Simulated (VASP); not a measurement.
InSb: single point with r2SCAN

InSb:

```
In Sb
1.0
    -0.02049    3.26536    3.28584
     3.26536   -0.02049    3.28584
     3.24487    3.24487    0.00000
In Sb
1 1
Direct
  0.99898 0.99898 0.00102
  0.25102 0.25102 0.24898
```

This cell differs from its parent crystal: strained cell.

```
Program             : VASP 6.6.1
Task                : single point
Functional          : r2SCAN
Potentials or basis : VASP PAW PBE potentials, release 64 (In_d, Sb)
Cutoff              : 550 eV
k mesh              : 10 × 10 × 10
Occupations         : gaussian, width 0.1 eV
Spin                : no spin polarisation
```

| Item | Value |
| --- | --- |
| Pressure | 0.2 GPa |
| Band gap on the k mesh | 0.01 eV |

Stress tensor (GPa, compression positive):
```
0.29 0.37 0.00
0.37 0.29 0.00
0.00 0.00 0.10
```

Levels at points of the mesh, in eV from the valence-band top:
```tsv
k point	band 5	band 6	band 7	band 8	band 9	band 10	band 11	band 12	band 13	band 14
(0.00, 0.00, 0.00)	-14.99	-10.98	-0.09	-0.09	0.00	0.01	3.12	3.18	3.21	6.10
(0.50, 0.00, 0.00)	-14.99	-9.63	-5.70	-1.07	-0.99	0.77	4.04	4.09	6.45	8.60
(0.50, 0.50, 0.00)	-14.99	-9.01	-6.01	-2.35	-2.23	1.47	1.66	8.47	8.53	9.15
(0.00, 0.00, 0.50)	-14.99	-9.59	-5.67	-1.08	-1.08	0.67	4.01	4.03	6.40	8.66
(0.50, 0.00, 0.50)	-14.98	-8.99	-5.98	-2.32	-2.32	1.49	1.56	8.48	8.49	9.20
```

Run time: 14 min on 1 thread of Oxide Virtual Turin-like Processor (shared host), peak memory 0.35 GiB.

Caveat: the cell differs from its parent crystal (strained cell); the smearing spreads over this small gap; semilocal functionals underestimate gaps, and a narrow one can read as zero; the PAW data sets were made with another functional, which shifts forces and pressure a little; spin-orbit coupling is left out, which moves the levels of the heavy elements.
